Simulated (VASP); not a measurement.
# Al in VASP: single point with PBE

Aim: the single point of Al with PBE.

Program: VASP 6.6.1. These are calculated values, not measurements. Logs are shortened: lines on timing, memory, paths and dates and some standing lists are left out, and cuts for length are marked.

### Step 1. The cell of the first run

The cell holds a slab with vacuum, 4 atoms: a = 2.876 Å, b = 2.876 Å, c = 25.912 Å, α = 90.00°, β = 90.00°, γ = 90.00°.

### Step 2. Single point, PBE

The input, INCAR:

```
SYSTEM = Al
PREC = Accurate
ENCUT = 400
EDIFF = 1E-6
ISMEAR = 1
SIGMA = 0.1
LREAL = .FALSE.
LASPH = .TRUE.
NELM = 120
ALGO = Normal
ISIF = 2
LWAVE = .FALSE.
LCHARG = .FALSE.
LDIPOL = .TRUE.
IDIPOL = 3
DIPOL = 0.5 0.5 0.694
GGA = PE
NBANDS = 14
GGA_COMPAT = .FALSE.
NELMDL = -8
```

The input, KPOINTS:

```
regular mesh
0
G
  12 12 1
  0 0 0
```

The input, POSCAR:

```
Al
1.0
    2.8758975626      0.0000000000      0.0000000000
    0.0000000000      2.8758975626      0.0000000000
    0.0000000000      0.0000000000     25.9119087061
Al
4
Direct
    0.0000000000      0.0000000000      0.5770240781
    0.5000000000      0.5000000000      0.6554342833
    0.0000000000      0.0000000000      0.7320191714
    0.5000000000      0.5000000000      0.8102560161
```

Potentials or basis: VASP PAW PBE potentials, release 64 (Al).

The run is started by

```
> cat potpaw_PBE.64/Al/POTCAR > POTCAR
> mpirun -np 1 vasp_std > vasp.out
```

OUTCAR:

```text
SYSTEM = Al
   PREC = Accurate
   ENCUT = 400
   EDIFF = 1E-6
   ISMEAR = 1
   LREAL = .FALSE.
   LASPH = .TRUE.
   NELM = 120
   ISIF = 2
   GGA = PE
   NELMDL = -8

 ion  position               nearest neighbor table
   1  0.000  0.000  0.577-   2 2.87   2 2.87   2 2.87   2 2.87
   2  0.500  0.500  0.655-   3 2.84   3 2.84   3 2.84   3 2.84   1 2.87   1 2.87   1 2.87   1 2.87

   3  0.000  0.000  0.732-   2 2.84   2 2.84   2 2.84   2 2.84   4 2.87   4 2.87   4 2.87   4 2.87

   4  0.500  0.500  0.810-   3 2.87   3 2.87   3 2.87   3 2.87

  LATTYP: Found a simple tetragonal cell.
 ALAT       =     2.8758975626
 C/A-ratio  =     9.0100249199

  Lattice vectors:

 A1 = (   2.8758975626,   0.0000000000,   0.0000000000)
 A2 = (   0.0000000000,   2.8758975626,   0.0000000000)
 A3 = (   0.0000000000,   0.0000000000,  25.9119087061)

Analysis of symmetry for initial positions (statically):
=====================================================================
 Subroutine PRICEL returns:
 Original cell was already a primitive cell.

 Routine SETGRP: Setting up the symmetry group for a
 simple tetragonal supercell.

 Subroutine GETGRP returns: Found  8 space group operations
 (whereof  8 operations were pure point group operations)
 out of a pool of 16 trial point group operations.

The static configuration has the point symmetry C_4v.

Analysis of symmetry for dynamics (positions and initial velocities):
=====================================================================
 Subroutine PRICEL returns:
 Original cell was already a primitive cell.

 Routine SETGRP: Setting up the symmetry group for a
 simple tetragonal supercell.

 Subroutine GETGRP returns: Found  8 space group operations
 (whereof  8 operations were pure point group operations)
 out of a pool of 16 trial point group operations.

The dynamic configuration has the point symmetry C_4v.

 Subroutine INISYM returns: Found  8 space group operations
 (whereof  8 operations are pure point group operations),
 and found     1 'primitive' translations

----------------------------------------------------------------------------------------

                                     Primitive cell

  volume of cell :     214.3119

  direct lattice vectors                    reciprocal lattice vectors
     2.875897563  0.000000000  0.000000000     0.347717531  0.000000000  0.000000000
     0.000000000  2.875897563  0.000000000     0.000000000  0.347717531  0.000000000
     0.000000000  0.000000000 25.911908706     0.000000000  0.000000000  0.038592294

  length of vectors
     2.875897563  2.875897563 25.911908706     0.347717531  0.347717531  0.038592294

  position of ions in fractional coordinates (direct lattice)
     0.000000000  0.000000000  0.577024078
     0.500000000  0.500000000  0.655434283
     0.000000000  0.000000000  0.732019171
     0.500000000  0.500000000  0.810256016

  ion indices of the primitive-cell ions
   primitive index   ion index
                 1           1
                 2           2
                 3           3
                 4           4

----------------------------------------------------------------------------------------

 KPOINTS: regular mesh

Automatic generation of k-mesh.
 Grid dimensions read from file:
 generate k-points for:   12   12    1

 Generating k-lattice:

  Cartesian coordinates                     Fractional coordinates (reciprocal lattice)
     0.028976461  0.000000000  0.000000000     0.083333333  0.000000000  0.000000000
     0.000000000  0.028976461  0.000000000     0.000000000  0.083333333  0.000000000
     0.000000000  0.000000000  0.038592294     0.000000000  0.000000000  1.000000000

  Length of vectors
     0.028976461  0.028976461  0.038592294

  Shift w.r.t. Gamma in fractional coordinates (k-lattice)
     0.000000000  0.000000000  0.000000000

 Subroutine IBZKPT returns following result:
 ===========================================

 Found     28 irreducible k-points:

 Following reciprocal coordinates:
            Coordinates               Weight
  0.000000  0.000000  0.000000      1.000000
  0.083333  0.000000  0.000000      4.000000
  0.166667  0.000000  0.000000      4.000000
  0.250000  0.000000  0.000000      4.000000
  0.333333  0.000000  0.000000      4.000000
  0.416667  0.000000  0.000000      4.000000
[... 16 lines left out ...]
  0.333333  0.333333  0.000000      4.000000
  0.416667  0.333333  0.000000      8.000000
 [... further k-points ...]
   k-points           NKPTS =     28   k-points in BZ     NKDIM =     28   number of bands    NBANDS=     14
   number of dos      NEDOS =    301   number of ions     NIONS =      4
   total plane-waves  NPLWV =  72000
   dimension x,y,z NGX =    20 NGY =   20 NGZ =  180
   dimension x,y,z NGXF=    40 NGYF=   40 NGZF=  360
   ions per type =               4
   NGX,Y,Z   is equivalent  to a cutoff of  11.56, 11.56, 11.55 a.u.
   NGXF,Y,Z  is equivalent  to a cutoff of  23.12, 23.12, 23.10 a.u.
 SYSTEM =  Al
   PREC   = accura    normal or accurate (medium, high low for compatibility)
   ISTART =      0    job   : 0-new  1-cont  2-samecut
   ICHARG =      2    charge: 1-file 2-atom 10-const
   ISPIN  =      1    spin polarized calculation?
   LNONCOLLINEAR =      F non collinear calculations
   LSORBIT =      F    spin-orbit coupling
   LASPH  =      T    aspherical Exc in radial PAW
   ENCUT  =  400.0 eV  29.40 Ry    5.42 a.u.   4.69  4.69 42.26*2*pi/ulx,y,z
   NELM   =    120;   NELMIN=  2; NELMDL= -8     # of ELM steps
   EDIFF  = 0.1E-05   stopping-criterion for ELM
   LREAL  =      F    real-space projection
   EDIFFG = 0.1E-04   stopping-criterion for IOM
   NSW    =      0    number of steps for IOM
   IBRION =     -1    ionic relax: 0-MD 1-quasi-New 2-CG
   NFREE  =      0    steps in history (QN), initial steepest desc. (CG)
   ISIF   =      2    stress and relaxation
   ISYM   =      2    0-nonsym 1-usesym 2-fastsym
   POTIM  = 0.5000    time-step for ionic-motion
   TEBEG  =    0.0;   TEEND  =   0.0 temperature during run
   PSTRESS=    0.0 pullay stress
   NELECT =      12.0000    total number of electrons
   NUPDOWN=      -1.0000    fix difference up-down
   EMIN   =  10.00;   EMAX   =-10.00  energy-range for DOS
   EFERMI =   0.00;   METHOD = LEGACY
   ISMEAR =     1;   SIGMA  =   0.10  broadening in eV -4-tet -1-fermi 0-gaus
   EFERMI_NEDOS =   21; number of points for ismear=-14 and -15
   IALGO  =     38    algorithm
   IMIX   =      4    mixing-type and parameters
     AMIX     =   0.40;   BMIX     =  1.00
     AMIX_MAG =   1.60;   BMIX_MAG =  1.00
  volume/ion in A,a.u.               =      53.58       361.56
  Fermi-wavevector in a.u.,A,eV,Ry     =   0.626306  1.183547  5.337009  0.392259
  Thomas-Fermi vector in A             =   1.687513
   LORBIT       =      0    0 simple, 1 ext, 2 COOP (PROOUT), +10 PAW based schemes
   GGA     = PE    functional components
   LHFCALC =     F    Hartree Fock is set to
   AEXX    =    0.0000 exact exchange contribution
   IVDW    =     0    specifies the selected vdW correction
   LEPSILON=     F    determine dielectric tensor
   LRPA    =     F    only Hartree local field effects (RPA)
 non-spin polarized calculation
 Methfessel and Paxton  Order N= 1 SIGMA  =   0.10
  energy-cutoff  :      400.00
  volume of cell :      214.31
 maximum number of plane-waves:      3977
 NGX is ok and might be reduce to    20

 dipolmoment           0.000000      0.000000     -0.003729 electrons x Angstroem

 number of electron      12.0000000 magnetization

 dipolmoment           0.000000      0.000000      0.000067 electrons x Angstroem

 Free energy of the ion-electron system (eV)
  ---------------------------------------------------
  ext. energy  EPLUGINS =         0.00000000
  ---------------------------------------------------
  free energy    TOTEN  =       -13.99732830 eV

  energy without entropy =      -13.99422760  energy(sigma->0) =      -13.99629473

 E-fermi :  -0.4077     XC(G=0):  -3.9290

 val. band max:       -0.4939860615   @ k =   0.3333   0.0000   0.0000
 cond. band min:      -0.3923185416   @ k =   0.4167   0.2500   0.0000
 fundamental gap:      0.1016675199
 Fermi energy:        -0.4077010049

 k-point     1 :       0.0000    0.0000    0.0000
  band No.  band energies     occupation
      1     -11.0318      2.00000
      2      -9.6199      2.00000
      3      -7.5029      2.00000
      4      -4.6545      2.00000
      5      -2.3383      2.00000
      6       1.1147     -0.00000
      7       3.0196      0.00000
      8       3.8203      0.00000
      9       4.0116      0.00000
     10       5.1828      0.00000
     11       5.1867      0.00000
     12       5.1920      0.00000
     13       5.4079      0.00000
     14       5.4079      0.00000

 k-point     2 :       0.0833    0.0000    0.0000
  band No.  band energies     occupation
      1     -10.9079      2.00000
      2      -9.4969      2.00000
      3      -7.3813      2.00000
      4      -4.5338      2.00000
      5      -2.2233      2.00000
      6       1.2251     -0.00000
      7       3.1282      0.00000
      8       3.1408      0.00000
      9       3.9482      0.00000
     10       4.1320      0.00000
     11       4.4292      0.00000
     12       5.3105      0.00000
     13       5.3137      0.00000
     14       5.5145      0.00000
[... 343 lines left out ...]
      1      -7.1213      2.00000
      2      -5.7398      2.00000
      3      -3.6678      2.00000
      4      -2.0372      2.00000
      5      -0.9396      2.00000
      6      -0.7233      2.00008
      7      -0.5869      2.02947
      8       0.6559     -0.00000
      9       1.2426     -0.00000
     10       1.4054     -0.00000
     11       2.8178      0.00000
     12       3.9593      0.00000
     13       4.2761      0.00000
     14       4.8666      0.00000

 k-point    24 :       0.4167    0.3333    0.0000
  band No.  band energies     occupation
      1      -6.0448      2.00000
      2      -4.6736      2.00000
      3      -3.2712      2.00000
      4      -2.6159      2.00000
      5      -1.9301      2.00000
      6      -0.1970     -0.01113
      7      -0.0276     -0.00000
      8       0.3470     -0.00000
      9       1.1951     -0.00000
     10       2.2062      0.00000
     11       2.5959      0.00000
     12       3.0430      0.00000
     13       3.2663      0.00000
     14       3.8673      0.00000

 [... further k-points ...]

------------------------ aborting loop because EDIFF is reached ----------------------------------------

 vacuum level on the upper side and lower side of the slab       (xc-potential included)        -0.106        -0.110

  FORCE on cell =-STRESS in cart. coord.  units (eV):
  Direction    XX          YY          ZZ          XY          YZ          ZX
  --------------------------------------------------------------------------------------
  -------------------------------------------------------------------------------------
  Total       -1.7447270     -1.7447270     -0.0208615      0.0000000      0.0000000      0.0000000
  in kB      -13.0434309    -13.0434309     -0.1559590      0.0000000      0.0000000      0.0000000
  external PRESSURE =      -8.7476070 kB  Pullay stress =       0.0000000 kB

 VOLUME and BASIS-vectors are now :
 -----------------------------------------------------------------------------
  energy-cutoff  :      400.00
  volume of cell :      214.31
      direct lattice vectors                 reciprocal lattice vectors
     2.875897563  0.000000000  0.000000000     0.347717531  0.000000000  0.000000000
     0.000000000  2.875897563  0.000000000     0.000000000  0.347717531  0.000000000
     0.000000000  0.000000000 25.911908706     0.000000000  0.000000000  0.038592294

 POSITION                                       TOTAL-FORCE (eV/Angst)
 -----------------------------------------------------------------------------------
      0.00000      0.00000     14.95180         0.000000     -0.000000      0.008905
      1.43795      1.43795     16.98355         0.000000     -0.000000     -0.011776
      0.00000      0.00000     18.96801         0.000000      0.000000      0.002340
      1.43795      1.43795     20.99528         0.000000     -0.000000      0.000530
 -----------------------------------------------------------------------------------
    total drift:                               -0.000000      0.000000      0.000004

  FREE ENERGIE OF THE ION-ELECTRON SYSTEM (eV)
  ---------------------------------------------------
  free  energy   TOTEN  =       -13.9973282993 eV

  energy  without entropy=      -13.9942275999  energy(sigma->0) =      -13.99629473

 vacuum level on the upper side and lower side of the slab         3.780         3.775
```

Wall time 70 s (1 thread of Intel Xeon 8481C, shared host); peak memory 0.26 GiB.

What came out:

| Quantity | Value |
| --- | --- |
| Free energy | -13.9973 eV |
| Largest force | 0.012 eV/Å |
| Band gap on the k mesh | zero (bands 6 and 7 overlap by 2.73 eV) |

Forces in eV/Å, atoms in the order of the input:
```
Al   0.000  0.000  0.009
Al   0.000  0.000 -0.012
Al   0.000  0.000  0.002
Al   0.000  0.000  0.001
```

Levels at points of the mesh, in eV from the Fermi level:
```
           k point  band 4  band 5  band 6  band 7  band 8  band 9
(0.00, 0.00, 0.00)   -4.25   -1.93    1.52    3.43    4.23    4.42
(0.50, 0.00, 0.00)   -4.85   -2.80   -2.80    0.02    0.02    2.34
(0.50, 0.50, 0.00)   -1.24   -1.23   -1.23    0.22    0.22    0.74
```

The gap in the log of VASP goes by the Fermi energy; the results here count the filled bands.